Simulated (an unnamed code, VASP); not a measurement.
## Ga2IN3 in VASP and in the unnamed code

```
CELL_PARAMETERS angstrom
5.63702 0.00000 0.00000
-2.81851 4.88180 0.00000
0.00000 0.00000 2.83301
ATOMIC_POSITIONS crystal
Ga 0.33333 0.66667 0.00000
Ga 0.66667 0.33333 0.00000
I 0.00000 0.00000 0.00000
N 0.50000 0.00000 0.50000
N 0.00000 0.50000 0.50000
N 0.50000 0.50000 0.50000
```

Change from the starting cell: species swapped into the CeZn2Ni3 type (P6/mmm, No. 191).

Alike in both runs: functional PBE; k mesh 6 × 6 × 4; occupations gaussian, width 0.1 eV; no spin polarisation.

The unnamed code relaxed the structure, and its values are those at the end. VASP's run is a single point on that final structure, the one shown.

```csv
,VASP,unnamed code
version,VASP 6.6.1,unnamed code
potentials or method,"VASP PAW PBE potentials, release 64 (Ga_d, I, N)","scalar-relativistic, plane waves, PAW"
plane-wave cutoff (eV),520,420
valence electrons in the cell,48,58
```

The unnamed code gave:

* gap on the k mesh at the Fermi level (eV): none
* pressure (GPa): 0.0

Problem. Estimate VASP's values.

Solution. gap on the k mesh at the Fermi level (eV): none; pressure (GPa): 0.3.

A gap of «none» marks a metal or a gap that the smearing closes. VASP's potentials hold 48 valence electrons a cell and the unnamed code's 58, so a difference there can come from the potentials and not from the codes.

The k mesh is coarse, so the values compare programs but aren't converged. Spin-orbit coupling is off throughout.

How long it took:

- unnamed code: 174 s of wall time on 1 thread of an Arm Neoverse N1, started by `dft run input.yaml --threads 1 --pin off --max-ram 2048MiB --backend cpu --events-out ev --progress --plain --runs-dir out`.

Each run was timed once on a host shared with other jobs, which can slow it. The unnamed code's time covers its whole relaxation, of 13 steps. The unnamed code was a development build. These times show the scale of the cost.
